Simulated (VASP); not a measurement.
## Sm2ZnTe3: relaxation of cell and atoms with PBE

Crystal: Sm2ZnTe3.

```xyz
6
Lattice="8.1013 0.0000 0.0000 -4.0506 7.0159 0.0000 0.0000 0.0000 4.1043" Properties=species:S:1:pos:R:3 pbc="T T T"
Sm    0.0000    4.6773    2.0522
Sm    4.0506    2.3386    2.0522
Zn    0.0000    0.0000    2.0522
Te   -2.0253    3.5079    0.0000
Te    4.0506    0.0000    0.0000
Te    2.0253    3.5079    0.0000
```

The cell was generated, and may not be a known phase.

| Quantity | Value |
| --- | --- |
| Program | VASP 6.6.1 |
| Task | relaxation of cell and atoms |
| Functional | PBE |
| Potentials or basis | VASP PAW PBE potentials, release 64 (Sm_3, Zn, Te), 4f in core |
| Cutoff | 500 eV |
| k mesh | 6 × 6 × 10 |
| Occupations | gaussian, width 0.1 eV |
| Spin | no spin polarisation |
| Dipole correction | no |
| Further INCAR settings | ALGO = Normal; EDIFF = 1e-07; IBRION = 2; EDIFFG = -0.01; NSW = 100; ISIF = 3 |

The relaxed volume is 39.12 Å³/atom, the relaxed cell is a = 8.128 Å, b = 8.128 Å, c = 4.102 Å, α = 90.00°, β = 90.00°, γ = 120.00° and the space group after relaxing (to 0.1 Å) is P6/mmm (No. 191). The energy gained by relaxing is 0.2 meV/atom and the ionic steps are 4. The pressure after relaxing is 0.0 GPa and the band gap on the k mesh is zero (bands 26 and 27 overlap by 0.35 eV).

Step by step:
```csv
step,energy change (eV),largest force (eV/Å),pressure (GPa),volume (Å³)
1,0.0000,0.0000,0.17,233.28
2,-0.0008,0.0000,-0.03,234.64
3,-0.0008,0.0000,-0.03,234.67
4,-0.0010,0.0000,-0.01,234.70
```

Final structure:
```
Sm Zn Te
1.0
     8.12825    0.00000    0.00000
    -4.06413    7.03927    0.00000
     0.00000    0.00000    4.10187
Sm Zn Te
2 1 3
Direct
  0.33333 0.66667 0.50000
  0.66667 0.33333 0.50000
  0.00000 0.00000 0.50000
  0.00000 0.50000 0.00000
  0.50000 0.00000 0.00000
  0.50000 0.50000 0.00000
```

Levels at points of the mesh, in eV from the Fermi level:
| k point | band 24 | band 25 | band 26 | band 27 | band 28 | band 29 |
| --- | --- | --- | --- | --- | --- | --- |
| (0.00, 0.00, 0.00) | -1.22 | -0.74 | -0.44 | -0.28 | 1.44 | 1.44 |
| (0.50, 0.00, 0.00) | -1.20 | -1.15 | -1.08 | 0.42 | 1.24 | 1.67 |
| (0.00, 0.00, 0.50) | -0.79 | -0.79 | 0.07 | 0.96 | 0.96 | 2.18 |
| (0.50, 0.00, 0.50) | -1.33 | -1.19 | -0.31 | 1.47 | 1.73 | 1.85 |

It took 9.8 min on 1 thread of AMD EPYC 7R13 Processor (Zen 3), on a shared host, peak memory 0.5 GiB.

Caveat: spin-orbit coupling is left out, which moves the levels of the heavy elements; the 4f electrons are frozen in the core, so they carry no moment and show no levels. Spin polarisation is off, so any magnetic state and its effect on volume and gap are missing.
